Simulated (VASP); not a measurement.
## AlCo: relaxation of cell and atoms with PBE

AlCo:

```
CELL_PARAMETERS angstrom
5.12296 0.00000 0.00000
-2.56148 4.43662 0.00000
0.00000 0.00000 3.81859
ATOMIC_POSITIONS crystal
Al 0.50000 0.00000 0.00000
Al 0.50000 0.50000 0.00000
Al 0.00000 0.50000 0.00000
Co 0.00000 0.00000 0.00000
Co 0.33333 0.66667 0.50000
Co 0.66667 0.33333 0.50000
```

| Property | Result |
| --- | --- |
| Program | VASP 6.6.1 |
| Task | relaxation of cell and atoms |
| Functional | PBE |
| Potentials or basis | VASP PAW PBE potentials, release 64 (Al, Co) |
| Cutoff | 600 eV |
| k mesh | 12 × 12 × 10 |
| Occupations | gaussian, width 0.1 eV |
| Spin | no spin polarisation |
| Dipole correction | no |
| Further INCAR settings | ALGO = Fast; EDIFF = 1e-06; IBRION = 2; EDIFFG = -0.01; NSW = 100; ISIF = 3 |

* Relaxed volume: 14.47 Å³/atom
* Relaxed cell: a = 5.130 Å, b = 5.130 Å, c = 3.811 Å, α = 90.00°, β = 90.00°, γ = 120.00°
* Space group after relaxing (to 0.1 Å): P6/mmm (No. 191)
* Energy gained by relaxing: 16.5 meV/atom
* Ionic steps: 9
* Pressure after relaxing: 0.0 GPa
* Band gap on the k mesh: zero (bands 18 and 19 overlap by 0.48 eV)

The path:
```tsv
step	energy change (eV)	largest force (eV/Å)	pressure (GPa)	volume (Å³)
1	0.0000	0.0000	0.29	86.79
2	-0.0984	0.0000	-0.31	87.12
3	-0.0984	0.0000	-0.32	87.11
4	-0.0986	0.0000	-0.27	86.98
5	-0.0986	0.0000	-0.12	86.89
6	-0.0988	0.0000	-0.11	86.92
7	-0.0988	0.0000	-0.20	86.93
8	-0.0988	0.0000	0.18	86.73
9	-0.0988	0.0000	0.00	86.84
```

Final structure:
```yaml
crystal:
  lattice:
    - [5.12975, 0.00000, 0.00000]
    - [-2.56488, 4.44249, 0.00000]
    - [0.00000, 0.00000, 3.81071]
  atoms:
    - { symbol: Al, position: [0.50000, 0.00000, 0.00000] }
    - { symbol: Al, position: [0.50000, 0.50000, 0.00000] }
    - { symbol: Al, position: [0.00000, 0.50000, 0.00000] }
    - { symbol: Co, position: [0.00000, 0.00000, 0.00000] }
    - { symbol: Co, position: [0.33333, 0.66667, 0.50000] }
    - { symbol: Co, position: [0.66667, 0.33333, 0.50000] }
```

Levels at points of the mesh, in eV from the Fermi level:
```csv
k point,band 15,band 16,band 17,band 18,band 19,band 20,band 21,band 22
"(0.00, 0.00, 0.00)",-0.51,-0.51,-0.35,0.33,0.33,0.72,0.87,0.87
"(0.50, 0.00, 0.00)",-0.71,-0.55,-0.33,-0.28,0.64,1.86,2.75,3.37
"(0.00, 0.00, 0.50)",-0.86,-0.48,-0.30,-0.30,0.80,0.80,1.76,1.85
"(0.50, 0.00, 0.50)",-0.78,-0.56,-0.55,-0.41,0.09,0.23,0.79,1.29
```

It took 56 min on 1 thread of Oxide Virtual Turin-like Processor, with other jobs on the host, peak memory 0.38 GiB.

Caveat: the run has no spin polarisation. Spin polarisation is off, so any magnetic state and its effect on volume and gap are missing.
